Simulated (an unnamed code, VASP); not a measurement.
# TiC: VASP beside the unnamed code

File POSCAR:

```
TiC
1.0
    0.0000000000      2.1631850000      2.1631850000
    2.1631850000      0.0000000000      2.1631850000
    2.1631850000      2.1631850000      0.0000000000
Ti C
1 1
Direct
    0.0000000000      0.0000000000      0.0000000000
    0.5000000000      0.5000000000      0.5000000000
```

Contents of INCAR.step1:

```
PREC = Accurate
ENCUT = 660
ISMEAR = -1
SIGMA = 0.1
LREAL = False
LASPH = True
NELM = 120
NBANDS = 15
GGA = PE
ALGO = Normal
EDIFF = 1E-5
LWAVE = True
LCHARG = False
GGA_COMPAT = False
```

Contents of INCAR.step2:

```
PREC = Accurate
ENCUT = 660
EDIFF = 1E-6
ISMEAR = -1
SIGMA = 0.1
LREAL = False
LASPH = True
NELM = 120
ALGO = Normal
ISIF = 2
LWAVE = False
LCHARG = False
METAGGA = R2SCAN
LMIXTAU = True
NBANDS = 15
ISTART = 1
GGA_COMPAT = False
```

Contents of KPOINTS:

```
regular mesh
0
Gamma
  7 7 7
```

Input for the unnamed code:

```yaml
crystal:
  lattice:
    - [0.0, 2.163185, 2.163185]
    - [2.163185, 0.0, 2.163185]
    - [2.163185, 2.163185, 0.0]
  atoms:
    - { symbol: Ti, position: [0.0, 0.0, 0.0] }
    - { symbol: C, position: [0.5, 0.5, 0.5] }
  symmetry: { tolerance: 0.0003 }
kpoints:
  mp_grid: { grid: [7, 7, 7], shift: [0, 0, 0] }
magnetization:
  spin_polarized: false
scf:
  occupations: { method: fermi_dirac }
hamiltonian:
  pseudopotentials: { kind: paw }
  xc: r2scan
basis:
  ecutwfc: 500
output:
  forces: true
  stress: true
  eigenvalues: true
  write_density: true
  write_potential: true
  elf: true
  volumetric_format: npy
```

Alike in both runs: task single point; functional r2SCAN; k mesh 7 × 7 × 7; no spin polarisation.

|  | VASP | unnamed code |
| --- | --- | --- |
| version | VASP 6.6.1 | unnamed code |
| potentials or method | VASP PAW PBE potentials, release 64 (Ti_sv, C), cutoff 660 eV | PAW plane waves |
| occupations | fermi-dirac, width 0.1 eV | fermi-dirac |
| valence electrons in the cell | 16 | 16 |

|  | VASP | unnamed code | unnamed code less VASP |
| --- | --- | --- | --- |
| gap on the k mesh at the Fermi level (eV) | none | none | - |
| pressure (GPa) | 1.1 | 0.3 | -0.74 |

VASP's potentials were made for PBE, not for r2SCAN. A gap of «none» marks a metal or a gap that the smearing closes.
